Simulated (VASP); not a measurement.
# SiO (Pm-3m) in VASP: further runs

SiO is run at these levels: PBE, PBE-based screened hybrid with 10 % exact exchange, PBE-based screened hybrid with 15 % exact exchange, PBE-based screened hybrid with 25 % exact exchange; tasks: single point.

All numbers are computed with VASP 6.6.1; they aren't measurements. Logs are shortened: lines on timing, memory, paths and dates and some standing lists are left out, and cuts for length are marked.

## 1. The cell of the first run

It takes space group Pm-3m (No. 221, cubic). Conventional cell: a = 2.807 Å, b = 2.807 Å, c = 2.807 Å, α = 90.00°, β = 90.00°, γ = 90.00°. Within 3.2 Å of Si (site symmetry m-3m) lie 8 O at 2.43 Å and 6 Si at 2.81 Å. O (site symmetry m-3m) has 8 Si at 2.43 Å and 6 O at 2.81 Å within 3.2 Å.

## 2. Single point, PBE

Contents of INCAR:

```
SYSTEM = SiO
  PREC = Accurate
  ENCUT = 520
  EDIFF = 1E-7
  ISMEAR = -1
  SIGMA = 0.05
  LREAL = .False.
  LASPH = .True.
  NELM = 60
  ALGO = Normal
  ISIF = 2
  LWAVE = .False.
  LCHARG = .False.
  GGA = PE
  NBANDS = 12
```

Contents of KPOINTS:

```
regular mesh
0
Gamma
  5 5 5
  0 0 0
```

Contents of POSCAR:

```
SiO
1.0
    2.8069700000      0.0000000000      0.0000000000
    0.0000000000      2.8069700000      0.0000000000
    0.0000000000      0.0000000000      2.8069700000
Si O
1 1
Direct
    0.0000000000      0.0000000000      0.0000000000
    0.5000000000      0.5000000000      0.5000000000
```

Potentials or basis: VASP PAW PBE potentials, release 64 (Si, O).

Started as:

```
$ cat potpaw_PBE.64/Si/POTCAR potpaw_PBE.64/O/POTCAR > POTCAR
$ mpirun -np 1 vasp_std > vasp.out
```

OUTCAR:

```text
SYSTEM = SiO
   PREC = Accurate
   ENCUT = 520
   EDIFF = 1E-7
   ISMEAR = -1
   LREAL = .False.
   LASPH = .True.
   NELM = 60
   ISIF = 2
   GGA = PE

 ion  position               nearest neighbor table
   1  0.000  0.000  0.000-   2 2.43   2 2.43   2 2.43   2 2.43   2 2.43   2 2.43   2 2.43   2 2.43

   2  0.500  0.500  0.500-   1 2.43   1 2.43   1 2.43   1 2.43   1 2.43   1 2.43   1 2.43   1 2.43

  LATTYP: Found a simple cubic cell.
 ALAT       =     2.8069700000

  Lattice vectors:

 A1 = (   2.8069700000,   0.0000000000,   0.0000000000)
 A2 = (   0.0000000000,   2.8069700000,   0.0000000000)
 A3 = (   0.0000000000,   0.0000000000,   2.8069700000)

Analysis of symmetry for initial positions (statically):
=====================================================================
 Subroutine PRICEL returns:
 Original cell was already a primitive cell.

 Routine SETGRP: Setting up the symmetry group for a
 simple cubic supercell.

 Subroutine GETGRP returns: Found 48 space group operations
 (whereof 48 operations were pure point group operations)
 out of a pool of 48 trial point group operations.

The static configuration has the point symmetry O_h .

Analysis of symmetry for dynamics (positions and initial velocities):
=====================================================================
 Subroutine PRICEL returns:
 Original cell was already a primitive cell.

 Routine SETGRP: Setting up the symmetry group for a
 simple cubic supercell.

 Subroutine GETGRP returns: Found 48 space group operations
 (whereof 48 operations were pure point group operations)
 out of a pool of 48 trial point group operations.

The dynamic configuration has the point symmetry O_h .

 Subroutine INISYM returns: Found 48 space group operations
 (whereof 48 operations are pure point group operations),
 and found     1 'primitive' translations

----------------------------------------------------------------------------------------

                                     Primitive cell

  volume of cell :      22.1163

  direct lattice vectors                    reciprocal lattice vectors
     2.806970000  0.000000000  0.000000000     0.356256034  0.000000000  0.000000000
     0.000000000  2.806970000  0.000000000     0.000000000  0.356256034  0.000000000
     0.000000000  0.000000000  2.806970000     0.000000000  0.000000000  0.356256034

  length of vectors
     2.806970000  2.806970000  2.806970000     0.356256034  0.356256034  0.356256034

  position of ions in fractional coordinates (direct lattice)
     0.000000000  0.000000000  0.000000000
     0.500000000  0.500000000  0.500000000

  ion indices of the primitive-cell ions
   primitive index   ion index
                 1           1
                 2           2

----------------------------------------------------------------------------------------

 KPOINTS: regular mesh

Automatic generation of k-mesh.
 Grid dimensions read from file:
 generate k-points for:    5    5    5

 Generating k-lattice:

  Cartesian coordinates                     Fractional coordinates (reciprocal lattice)
     0.071251207  0.000000000  0.000000000     0.200000000  0.000000000  0.000000000
     0.000000000  0.071251207  0.000000000     0.000000000  0.200000000  0.000000000
     0.000000000  0.000000000  0.071251207     0.000000000  0.000000000  0.200000000

  Length of vectors
     0.071251207  0.071251207  0.071251207

  Shift w.r.t. Gamma in fractional coordinates (k-lattice)
     0.000000000  0.000000000  0.000000000

 Subroutine IBZKPT returns following result:
 ===========================================

 Found     10 irreducible k-points:

 Following reciprocal coordinates:
            Coordinates               Weight
  0.000000  0.000000  0.000000      1.000000
  0.200000  0.000000  0.000000      6.000000
  0.400000  0.000000  0.000000      6.000000
  0.200000  0.200000  0.000000     12.000000
  0.400000  0.200000  0.000000     24.000000
  0.400000  0.400000  0.000000     12.000000
  0.200000  0.200000  0.200000      8.000000
  0.400000  0.200000  0.200000     24.000000
  0.400000  0.400000  0.200000     24.000000
  0.400000  0.400000  0.400000      8.000000
   k-points           NKPTS =     10   k-points in BZ     NKDIM =     10   number of bands    NBANDS=     12
   number of dos      NEDOS =    301   number of ions     NIONS =      2
   total plane-waves  NPLWV =  13824
   dimension x,y,z NGX =    24 NGY =   24 NGZ =   24
   dimension x,y,z NGXF=    48 NGYF=   48 NGZF=   48
   ions per type =               1   1
   NGX,Y,Z   is equivalent  to a cutoff of  14.21, 14.21, 14.21 a.u.
   NGXF,Y,Z  is equivalent  to a cutoff of  28.43, 28.43, 28.43 a.u.
 SYSTEM =  SiO
   PREC   = accura    normal or accurate (medium, high low for compatibility)
   ISTART =      0    job   : 0-new  1-cont  2-samecut
   ICHARG =      2    charge: 1-file 2-atom 10-const
   ISPIN  =      1    spin polarized calculation?
   LNONCOLLINEAR =      F non collinear calculations
   LSORBIT =      F    spin-orbit coupling
   LASPH  =      T    aspherical Exc in radial PAW
   ENCUT  =  520.0 eV  38.22 Ry    6.18 a.u.   5.22  5.22  5.22*2*pi/ulx,y,z
   NELM   =     60;   NELMIN=  2; NELMDL= -5     # of ELM steps
   EDIFF  = 0.1E-06   stopping-criterion for ELM
   LREAL  =      F    real-space projection
   EDIFFG = 0.1E-05   stopping-criterion for IOM
   NSW    =      0    number of steps for IOM
   IBRION =     -1    ionic relax: 0-MD 1-quasi-New 2-CG
   NFREE  =      0    steps in history (QN), initial steepest desc. (CG)
   ISIF   =      2    stress and relaxation
   ISYM   =      2    0-nonsym 1-usesym 2-fastsym
   POTIM  = 0.5000    time-step for ionic-motion
   TEBEG  =    0.0;   TEEND  =   0.0 temperature during run
   PSTRESS=    0.0 pullay stress
   NELECT =      10.0000    total number of electrons
   NUPDOWN=      -1.0000    fix difference up-down
   EMIN   =  10.00;   EMAX   =-10.00  energy-range for DOS
   EFERMI =   0.00;   METHOD = LEGACY
   ISMEAR =    -1;   SIGMA  =   0.05  broadening in eV -4-tet -1-fermi 0-gaus
   EFERMI_NEDOS =   21; number of points for ismear=-14 and -15
   IALGO  =     38    algorithm
   IMIX   =      4    mixing-type and parameters
     AMIX     =   0.40;   BMIX     =  1.00
     AMIX_MAG =   1.60;   BMIX_MAG =  1.00
  volume/ion in A,a.u.               =      11.06        74.62
  Fermi-wavevector in a.u.,A,eV,Ry     =   1.256523  2.374484 21.481554  1.578850
  Thomas-Fermi vector in A             =   2.390227
   LORBIT       =      0    0 simple, 1 ext, 2 COOP (PROOUT), +10 PAW based schemes
   GGA     = PE    functional components
   LHFCALC =     F    Hartree Fock is set to
   AEXX    =    0.0000 exact exchange contribution
   IVDW    =     0    specifies the selected vdW correction
   LEPSILON=     F    determine dielectric tensor
   LRPA    =     F    only Hartree local field effects (RPA)
 non-spin polarized calculation
  energy-cutoff  :      520.00
  volume of cell :       22.12
 maximum number of plane-waves:       619
 NGX is ok and might be reduce to    24

 number of electron      10.0000005 magnetization

 Free energy of the ion-electron system (eV)
  ---------------------------------------------------
  ext. energy  EPLUGINS =         0.00000000
  ---------------------------------------------------
  free energy    TOTEN  =       -10.34114065 eV

  energy without entropy =      -10.33676423  energy(sigma->0) =      -10.33895244

 E-fermi :   7.9722     XC(G=0): -11.4401

 val. band max:        7.8486434776   @ k =   0.2000   0.2000   0.2000
 cond. band min:       8.1273918020   @ k =   0.4000   0.4000   0.4000
 fundamental gap:      0.2787483244
 Fermi energy:         7.9721531647

 k-point     1 :       0.0000    0.0000    0.0000
  band No.  band energies     occupation
      1     -11.7235      2.00000
      2       1.1523      2.00000
      3       4.8707      2.00000
      4       4.8707      2.00000
      5       4.8707      2.00000
      6      14.0367      0.00000
      7      14.0367      0.00000
      8      16.2173      0.00000
      9      16.2173      0.00000
     10      16.2173      0.00000
     11      27.2134      0.00000
     12      27.2134      0.00000

 k-point     2 :       0.2000    0.0000    0.0000
  band No.  band energies     occupation
      1     -11.3671      2.00000
      2      -0.1185      2.00000
      3       5.1223      2.00000
      4       5.1223      2.00000
      5       5.2746      2.00000
      6      12.2408      0.00000
      7      14.6553      0.00000
      8      15.8013      0.00000
      9      15.8013      0.00000
     10      19.2693      0.00000
     11      25.6111      0.00000
     12      25.6111      0.00000

 k-point     3 :       0.4000    0.0000    0.0000
  band No.  band energies     occupation
      1     -10.6657      2.00000
      2      -2.0667      2.00000
      3       5.5840      2.00000
      4       5.5840      2.00000
      5       6.5902      2.00000
      6       9.7452      0.00000
      7      14.9819      0.00000
      8      14.9819      0.00000
      9      16.1378      0.00000
     10      22.9747      0.00000
     11      23.9969      0.00000
     12      24.2890      0.00000

 k-point     4 :       0.2000    0.2000    0.0000
  band No.  band energies     occupation
      1     -11.0389      2.00000
      2      -0.3090      2.00000
      3       3.1580      2.00000
      4       5.3513      2.00000
      5       7.0101      2.00000
      6      11.4597      0.00000
      7      12.7842      0.00000
      8      15.7345      0.00000
      9      17.8695      0.00000
     10      21.5455      0.00000
     11      22.6320      0.00000
     12      24.2137      0.00000

 k-point     5 :       0.4000    0.2000    0.0000
  band No.  band energies     occupation
      1     -10.4056      2.00000
      2      -1.4593      2.00000
      3       3.1204      2.00000
      4       5.7640      2.00000
      5       7.6729      1.99498
      6       9.3891      0.00000
      7      12.5059      0.00000
      8      15.4497      0.00000
      9      19.7232      0.00000
     10      20.4162      0.00000
     11      23.1081      0.00000
     12      25.7762      0.00000

 k-point     6 :       0.4000    0.4000    0.0000
  band No.  band energies     occupation
      1      -9.9254      2.00000
      2      -0.0405      2.00000
      3       1.2349      2.00000
      4       4.6940      2.00000
      5       6.0777      2.00000
      6      11.1131      0.00000
      7      12.1540      0.00000
      8      16.4978      0.00000
      9      17.5401      0.00000
     10      21.6250      0.00000
     11      21.7191      0.00000
     12      22.6624      0.00000

 k-point     7 :       0.2000    0.2000    0.2000
  band No.  band energies     occupation
      1     -10.7364      2.00000
      2      -0.2532      2.00000
      3       3.5834      2.00000
      4       3.5834      2.00000
      5       7.8486      1.84405
      6      12.0725      0.00000
      7      12.0725      0.00000
      8      13.1029      0.00000
      9      21.4544      0.00000
     10      21.4544      0.00000
     11      22.9896      0.00000
     12      22.9896      0.00000

 k-point     8 :       0.4000    0.2000    0.2000
  band No.  band energies     occupation
      1     -10.1638      2.00000
      2      -0.8624      2.00000
      3       3.0079      2.00000
      4       4.4860      2.00000
      5       7.5154      1.99978
      6      10.4058      0.00000
      7      10.5826      0.00000
      8      14.5668      0.00000
      9      20.4016      0.00000
     10      20.9052      0.00000
     11      23.2533      0.00000
     12      23.3243      0.00000

 k-point     9 :       0.4000    0.4000    0.2000
  band No.  band energies     occupation
      1      -9.7234      2.00000
      2       0.5369      2.00000
      3       1.7637      2.00000
      4       4.7078      2.00000
      5       5.2438      2.00000
      6      10.0982      0.00000
      7      10.6814      0.00000
      8      13.8787      0.00000
      9      18.5362      0.00000
     10      21.1269      0.00000
     11      21.3298      0.00000
     12      25.8330      0.00000

 k-point    10 :       0.4000    0.4000    0.4000
  band No.  band energies     occupation
      1      -9.3637      2.00000
      2       1.9445      2.00000
      3       3.0234      2.00000
      4       3.0234      2.00000
      5       6.0330      2.00000
      6       8.1274      0.08582
      7       8.1274      0.08582
      8      10.8921      0.00000
      9      20.0160      0.00000
     10      20.8122      0.00000
     11      20.8122      0.00000
     12      31.5177      0.00000

------------------------ aborting loop because EDIFF is reached ----------------------------------------

  FORCE on cell =-STRESS in cart. coord.  units (eV):
  Direction    XX          YY          ZZ          XY          YZ          ZX
  --------------------------------------------------------------------------------------
  -------------------------------------------------------------------------------------
  Total        0.3042808      0.3042808      0.3042808      0.0000000      0.0000000     -0.0000000
  in kB       22.0430591     22.0430591     22.0430591      0.0000000      0.0000000     -0.0000000
  external PRESSURE =      22.0430591 kB  Pullay stress =       0.0000000 kB

 VOLUME and BASIS-vectors are now :
 -----------------------------------------------------------------------------
  energy-cutoff  :      520.00
  volume of cell :       22.12
      direct lattice vectors                 reciprocal lattice vectors
     2.806970000  0.000000000  0.000000000     0.356256034  0.000000000  0.000000000
     0.000000000  2.806970000  0.000000000     0.000000000  0.356256034  0.000000000
     0.000000000  0.000000000  2.806970000     0.000000000  0.000000000  0.356256034

 POSITION                                       TOTAL-FORCE (eV/Angst)
 -----------------------------------------------------------------------------------
      0.00000      0.00000      0.00000         0.000000      0.000000      0.000000
      1.40349      1.40349      1.40349         0.000000      0.000000      0.000000
 -----------------------------------------------------------------------------------
    total drift:                                0.000000      0.000000     -0.000000

  FREE ENERGIE OF THE ION-ELECTRON SYSTEM (eV)
  ---------------------------------------------------
  free  energy   TOTEN  =       -10.3411406501 eV

  energy  without entropy=      -10.3367642275  energy(sigma->0) =      -10.33895244
```

Run time: 2.3 s. Hardware: 1 thread of Intel Xeon 8481C, shared host; peak memory 0.13 GiB.

Results:

| Quantity | Value |
| --- | --- |
| Free energy | -10.3411 eV |
| Pressure | 2.2 GPa |
| Band gap on the k mesh | 0.28 eV (least direct gap 1.72 eV) |

Caveat: the k points lie up to 0.45 Å⁻¹ apart; an odd mesh through Γ misses points on the zone boundary, where band edges can lie.

[end of part 1 of 2]
